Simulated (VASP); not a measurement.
Wanted: the native input for a VASP 6.6.1 run.

```
Task                   : single point
Functional             : r2SCAN
Potentials or basis    : VASP PAW PBE potentials, release 64 (Pb_d)
Cutoff                 : 520 eV
k mesh                 : 14 × 14 × 14
Occupations            : methfessel-paxton, width 0.02 eV
Spin                   : no spin polarisation
Dipole correction      : no
Further INCAR settings : ALGO = Normal; EDIFF = 1e-07; NBANDS = 13
```

Pb:

```
Pb
1.0
     0.00000    2.49696    2.49696
     2.49696    0.00000    2.49696
     2.49696    2.49696    0.00000
Pb
1
Direct
  0.00000 0.00000 0.00000
```

The input as run:

POSCAR

```
Pb
1.0
    0.0000000000      2.4969566729      2.4969566729
    2.4969566729      0.0000000000      2.4969566729
    2.4969566729      2.4969566729      0.0000000000
Pb
1
Direct
    0.0000000000      0.0000000000      0.0000000000
```

INCAR.step1

```
SYSTEM = Pb
PREC = Accurate
ENCUT = 520
ISMEAR = 1
SIGMA = 0.02
LREAL = .False.
LASPH = .True.
NELM = 60
NBANDS = 13
GGA = PE
ALGO = Normal
EDIFF = 1E-4
LWAVE = .True.
LCHARG = .False.
```

INCAR.step2

```
SYSTEM = Pb
PREC = Accurate
ENCUT = 520
EDIFF = 1E-7
ISMEAR = 1
SIGMA = 0.02
LREAL = .False.
LASPH = .True.
NELM = 60
ALGO = Normal
ISIF = 2
LWAVE = .False.
LCHARG = .False.
METAGGA = R2SCAN
LMIXTAU = .True.
NBANDS = 13
ISTART = 1
```

KPOINTS

```
regular mesh
0
Gamma
  14 14 14
  0 0 0
```

Potentials or basis: VASP PAW PBE potentials, release 64 (Pb_d).

The run is started by

```bash
$ cat potpaw_PBE.64/Pb_d/POTCAR > POTCAR
$ cp INCAR.step1 INCAR
$ mpirun -np 1 vasp_std > vasp.out
$ cp INCAR.step2 INCAR
$ mpirun -np 1 vasp_std > vasp.out
```

It gave:

- Pressure: 0.0 GPa
- Band gap on the k mesh: zero (bands 7 and 8 overlap by 9.05 eV)

Caveat: the PAW data sets were made with another functional, which shifts forces and pressure a little; spin-orbit coupling is left out, which moves the levels of the heavy elements.

Run time: 80 s on 1 thread of Intel(R) Xeon(R) 6975P-C (Granite Rapids), with other jobs on the host, peak memory 0.19 GiB.
